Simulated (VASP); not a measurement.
# CmAs (P4_2/mmc) in VASP: single point with PBE+U

Aim: the single point of CmAs with PBE+U.

Program: VASP 6.6.1. These are calculated values, not measurements. Logs are shortened: lines on timing, memory, paths and dates and some standing lists are left out, and cuts for length are marked.

## (1) The cell of the first run

The structure is tetragonal, space group P4_2/mmc (No. 131). Conventional cell: a = 4.164 Å, b = 4.164 Å, c = 7.900 Å, α = 90.00°, β = 90.00°, γ = 90.00°. Within 3.8 Å of Cm (site symmetry mmm) lie 4 As at 2.87 Å. Within 4.0 Å of As (site symmetry -4m2) lie 4 Cm at 2.87 Å and 2 As at 3.95 Å.

## (2) Single point, PBE+U, collinear spin (34.24 Å³/atom)

Input file INCAR:

```
SYSTEM = CmAs
ALGO     = Normal         ! electronic algorithm
EDIFF    = 1E-6           ! SCF threshold, eV
ENCUT    = 500            ! plane-wave cutoff, eV
GGA      = PE             ! functional
GGA_COMPAT= .False.      
ISIF     = 2              ! what is computed and relaxed
ISMEAR   = 0              ! smearing method
ISPIN    = 2              ! spin polarisation
LASPH    = .True.         ! aspherical terms in the spheres
LCHARG   = .False.        ! write CHGCAR
LDAU     = .True.         ! DFT+U
LDAUJ    = 0 0          
LDAUL    = 3 -1           ! shell
LDAUPRINT= 1            
LDAUTYPE = 2            
LDAUU    = 4 0            ! U, eV
LMAXMIX  = 6              ! l up to which the mixer works
LORBIT   = 11             ! projections on sites
LREAL    = .False.        ! projectors in reciprocal space
LWAVE    = .False.        ! write WAVECAR
MAGMOM   = 7.5 7.5 -0.22 -0.22 ! initial moments
NBANDS   = 35             ! bands
NELM     = 200            ! most SCF steps
PREC     = Accurate       ! precision mode
SIGMA    = 0.05           ! smearing width, eV
```

Input file KPOINTS:

```
k-points
0
Gamma
  6 6 6
  0 0 0
```

Input file POSCAR:

```
CmAs
1.0
    4.1635922735      0.0000000000      0.0000000000
    0.0000000000      4.1635922735      0.0000000000
    0.0000000000      0.0000000000      7.8996878421
Cm As
2 2
Direct
    0.0000000000      0.5000000000      0.0000000000
    0.5000000000      0.0000000000      0.5000000000
    0.0000000000      0.0000000000      0.2500000000
    0.0000000000      0.0000000000      0.7500000000
```

Potentials or basis: VASP PAW PBE potentials, release 64 (Cm, As).

Launch:

```sh
cat potpaw_PBE.64/Cm/POTCAR potpaw_PBE.64/As/POTCAR > POTCAR
mpirun -np 1 vasp_std > vasp.out
```

OUTCAR:

```text
SYSTEM = CmAs
   EDIFF = 1E-6
   ENCUT = 500
   GGA = PE
   ISIF = 2
   ISMEAR = 0
   ISPIN = 2
   LASPH = .True.
   LORBIT = 11
   LREAL = .False.
   NELM = 200
   PREC = Accurate

 ion  position               nearest neighbor table
   1  0.000  0.500  0.000-   3 2.87   4 2.87   3 2.87   4 2.87
   2  0.500  0.000  0.500-   3 2.87   4 2.87   3 2.87   4 2.87
   3  0.000  0.000  0.250-   1 2.87   2 2.87   1 2.87   2 2.87
   4  0.000  0.000  0.750-   1 2.87   2 2.87   1 2.87   2 2.87

  LATTYP: Found a simple tetragonal cell.
 ALAT       =     4.1635922735
 C/A-ratio  =     1.8973250317

  Lattice vectors:

 A1 = (   4.1635922735,   0.0000000000,   0.0000000000)
 A2 = (   0.0000000000,   4.1635922735,   0.0000000000)
 A3 = (   0.0000000000,   0.0000000000,   7.8996878421)

Analysis of symmetry for initial positions (statically):
=====================================================================
 Subroutine PRICEL returns:
 Original cell was already a primitive cell.

 Routine SETGRP: Setting up the symmetry group for a
 simple tetragonal supercell.

 Subroutine GETGRP returns: Found 16 space group operations
 (whereof  8 operations were pure point group operations)
 out of a pool of 16 trial point group operations.

The static configuration has the point symmetry D_2h.
 The point group associated with its full space group is D_4h.

Analysis of symmetry for dynamics (positions and initial velocities):
=====================================================================
 Subroutine PRICEL returns:
 Original cell was already a primitive cell.

 Routine SETGRP: Setting up the symmetry group for a
 simple tetragonal supercell.
[... 242 lines left out ...]
  o =  0.9892  v =  0.8342 -0.0000  0.5514 -0.0000 -0.0000  0.0000  0.0000  0.0000  0.0000  0.0000  0.0000  0.0000  0.0000  0.0000      0.0000  0.0000  0.0000  0.0000  0.0000  0.0000  0.0000  0.0000  0.0000  0.0000  0.0000  0.0000  0.0000  0.0000
  o =  0.9897  v =  0.0000 -0.0000 -0.0000 -0.4476  0.0000  0.8942  0.0000  0.0000  0.0000  0.0000  0.0000  0.0000  0.0000  0.0000      0.0000  0.0000  0.0000  0.0000  0.0000  0.0000  0.0000  0.0000  0.0000  0.0000  0.0000  0.0000  0.0000  0.0000
  o =  0.9906  v = -0.5514 -0.0000  0.8342 -0.0000 -0.0000  0.0000  0.0000  0.0000  0.0000  0.0000  0.0000  0.0000  0.0000  0.0000      0.0000  0.0000  0.0000  0.0000  0.0000  0.0000  0.0000  0.0000  0.0000  0.0000  0.0000  0.0000  0.0000  0.0000
  o =  0.9909  v =  0.0000 -1.0000 -0.0000 -0.0000  0.0000 -0.0000 -0.0000  0.0000  0.0000  0.0000  0.0000  0.0000  0.0000  0.0000      0.0000  0.0000  0.0000  0.0000  0.0000  0.0000  0.0000  0.0000  0.0000  0.0000  0.0000  0.0000  0.0000  0.0000
  o =  0.9909  v =  0.0000 -0.0000 -0.0000  0.8942 -0.0000  0.4476 -0.0000  0.0000  0.0000  0.0000  0.0000  0.0000  0.0000  0.0000      0.0000  0.0000  0.0000  0.0000  0.0000  0.0000  0.0000  0.0000  0.0000  0.0000  0.0000  0.0000  0.0000  0.0000
  o =  0.9918  v =  0.0000 -0.0000 -0.0000  0.0000  0.0148  0.0000  0.9999  0.0000  0.0000  0.0000  0.0000  0.0000  0.0000  0.0000      0.0000  0.0000  0.0000  0.0000  0.0000  0.0000  0.0000  0.0000  0.0000  0.0000  0.0000  0.0000  0.0000  0.0000

 number of electron      45.9999999 magnetization      14.1244456

 Free energy of the ion-electron system (eV)
  ---------------------------------------------------
  ext. energy  EPLUGINS =         0.00000000
  ---------------------------------------------------
  free energy    TOTEN  =       -45.73887182 eV

  energy without entropy =      -45.73452221  energy(sigma->0) =      -45.73669702

 E-fermi :   4.7485     XC(G=0):  -9.0226

 val. band max:        4.7327981141   @ k =   0.1667   0.0000   0.0000
 cond. band min:       4.7518583139   @ k =   0.3333   0.0000   0.0000
 fundamental gap:      0.0190601998
 Fermi energy:         4.7484601683

 spin component 1

 k-point     1 :       0.0000    0.0000    0.0000
  band No.  band energies     occupation
      1     -47.5640      1.00000
      2     -47.5634      1.00000
      3     -17.4732      1.00000
      4     -17.4732      1.00000
      5     -17.3702      1.00000
      6     -17.2709      1.00000
[... 1817 lines left out ...]
     34       8.0322      0.00000
     35       8.8232      0.00000

 [... further k-points ...]

------------------------ aborting loop because EDIFF is reached ----------------------------------------

  FORCE on cell =-STRESS in cart. coord.  units (eV):
  Direction    XX          YY          ZZ          XY          YZ          ZX
  --------------------------------------------------------------------------------------
  -------------------------------------------------------------------------------------
  Total        0.5765199      0.5765199      0.8119266     -0.0000000      0.0000000      0.0000000
  in kB        6.7449474      6.7449474      9.4990689     -0.0000000      0.0000000      0.0000000
  external PRESSURE =       7.6629879 kB  Pullay stress =       0.0000000 kB

 VOLUME and BASIS-vectors are now :
 -----------------------------------------------------------------------------
  energy-cutoff  :      500.00
  volume of cell :      136.95
      direct lattice vectors                 reciprocal lattice vectors
     4.163592273  0.000000000  0.000000000     0.240177216  0.000000000  0.000000000
     0.000000000  4.163592273  0.000000000     0.000000000  0.240177216  0.000000000
     0.000000000  0.000000000  7.899687842     0.000000000  0.000000000  0.126587280

 POSITION                                       TOTAL-FORCE (eV/Angst)
 -----------------------------------------------------------------------------------
      0.00000      2.08180      0.00000        -0.000000     -0.000000     -0.000000
      2.08180      0.00000      3.94984        -0.000000     -0.000000     -0.000000
      0.00000      0.00000      1.97492        -0.000000      0.000000      0.000000
      0.00000      0.00000      5.92477         0.000000     -0.000000      0.000000
 -----------------------------------------------------------------------------------
    total drift:                                0.000000      0.000000      0.000000

  FREE ENERGIE OF THE ION-ELECTRON SYSTEM (eV)
  ---------------------------------------------------
  free  energy   TOTEN  =       -45.7388718231 eV

  energy  without entropy=      -45.7345222144  energy(sigma->0) =      -45.73669702

 total charge

# of ion       s       p       d       f       tot
--------------------------------------------------
    1        2.186   6.242   0.690   7.002  16.120
    2        2.186   6.242   0.690   7.002  16.120
    3        1.234   1.591   0.014   0.000   2.839
    4        1.234   1.591   0.014   0.000   2.839
--------------------------------------------------
tot          6.840  15.668   1.406  14.003  37.918

 magnetization (x)

# of ion       s       p       d       f       tot
--------------------------------------------------
    1        0.044  -0.112   0.195   6.824   6.951
    2        0.044  -0.112   0.195   6.824   6.951
    3       -0.007  -0.160   0.004   0.000  -0.163
    4       -0.007  -0.160   0.004   0.000  -0.163
--------------------------------------------------
tot          0.073  -0.544   0.398  13.649  13.575
```

OSZICAR:

```text
N       E                     dE             d eps       ncg     rms          rms(c)
DAV:   1     0.415825116396E+03    0.41583E+03   -0.19717E+04  5600   0.145E+03
DAV:   2     0.521097371353E+02   -0.36372E+03   -0.33377E+03  6912   0.329E+02
DAV:   3    -0.378453783400E+02   -0.89955E+02   -0.88055E+02  6291   0.149E+02
[... 23 lines left out ...]
DAV:  27    -0.457388360867E+02    0.62248E-04   -0.12949E-04  7494   0.820E-02    0.233E-01
DAV:  28    -0.457388637409E+02   -0.27654E-04   -0.79932E-05  8537   0.115E-01    0.855E-02
DAV:  29    -0.457388697851E+02   -0.60442E-05   -0.36043E-05  8883   0.717E-02    0.158E-02
DAV:  30    -0.457388712697E+02   -0.14846E-05   -0.21863E-05  7721   0.363E-02    0.233E-02
DAV:  31    -0.457388718231E+02   -0.55340E-06   -0.14299E-06  4793   0.133E-02
   1 F= -.45738872E+02 E0= -.45736697E+02  d E =-.434961E-02  mag=    14.1236
```

stdout:

```text
POSCAR found type information on POSCAR CmAs
 POSCAR found :  2 types and       4 ions
 scaLAPACK will be used
 LDA part: xc-table for (Slater+PW92), standard interpolation
 POSCAR, INCAR and KPOINTS ok, starting setup
 FFT: planning ... GRIDC
 FFT: planning ... GRID_SOFT
 FFT: planning ... GRID
 WAVECAR not read
 entering main loop
```

Run time: 34 min. Hardware: 1 thread of Intel Xeon 8259CL, shared host; peak memory 0.47 GiB.

Results:

| Property | Result |
| --- | --- |
| Free energy | -45.7389 eV |
| Pressure | 0.8 GPa |
| Net moment | 14.12 μB per cell |
| Site moments | Cm +6.95; As -0.16 μB |
| Valence electrons inside the program's atomic spheres | Cm 16.12; As 2.84 |

Stress tensor (GPa, compression positive):
```
0.67 0.00 0.00
0.00 0.67 0.00
0.00 0.00 0.95
```

Eigenvalues of the final occupation matrices:
```
    site  spin  trace                         eigenvalues
site 1 f     1   6.93  0.99 0.99 0.99 0.99 0.99 0.99 0.99
site 1 f     2   0.09  0.00 0.00 0.01 0.01 0.01 0.03 0.04
site 2 f     1   6.93  0.99 0.99 0.99 0.99 0.99 0.99 0.99
site 2 f     2   0.09  0.00 0.00 0.01 0.01 0.01 0.03 0.04
```

Caveat: the magnetic or orbital state may not be the lowest; spin-orbit coupling is left out, which moves the levels of the heavy elements; the U is typed as a test and isn't derived for this compound.
